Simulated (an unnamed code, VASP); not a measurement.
**WS2 in VASP and in the unnamed code**

```
W S
1.0
     3.18766    0.00000    0.00000
    -1.59383    2.76059    0.00000
     0.00000    0.00000   14.85690
W S
2 4
Cartesian
  0.0000 1.8404 3.7142
  1.5938 0.9202 11.1427
  0.0000 1.8404 9.5715
  1.5938 0.9202 2.1431
  0.0000 1.8404 12.7138
  1.5938 0.9202 5.2854
```

Alike in both runs: functional PBE; k mesh 12 × 12 × 2; occupations gaussian, width 0.02 eV; no spin polarisation.

The unnamed code relaxed the structure, and its values are those at the end. VASP's run is a single point on that final structure, the one shown.

|  | VASP | unnamed code |
| --- | --- | --- |
| version | VASP 6.6.1 | unnamed code |
| potentials or method | VASP PAW PBE potentials, release 64 (W_sv, S) | scalar-relativistic, plane waves, PAW |
| plane-wave cutoff (eV) | 520 | 420 |
| valence electrons in the cell | 52 | 52 |

VASP gave:

* gap on the k mesh at the Fermi level (eV): 1.64
* least direct gap on the mesh (eV): 1.80
* pressure (GPa): 0.0

Problem. What did the unnamed code give for the same quantities?

Solution. gap on the k mesh at the Fermi level (eV): 1.63; least direct gap on the mesh (eV): 1.80; pressure (GPa): 0.0.

The functional is the same, so the differences come from potentials, cutoffs and numerics.

Spin-orbit coupling is off throughout.

Time and hardware:

|  | VASP | unnamed code |
| --- | --- | --- |
| wall time | not given | 11 s |
| run on | 1 core | 2 threads |
| processor | Intel Xeon 8259CL | Intel Xeon at 2.7 GHz |
| launch command | `mpirun -np 1 vasp_std > vasp.out` | `dft run input.yaml --threads 2 --pin off --max-ram 5120MiB --backend cpu --events-out ev --progress --plain --runs-dir out` |

Each run was timed once on a shared host, so it is rough. The unnamed code's time covers its whole relaxation, of 2 steps. The unnamed code was a development build. These times show the scale of the cost.
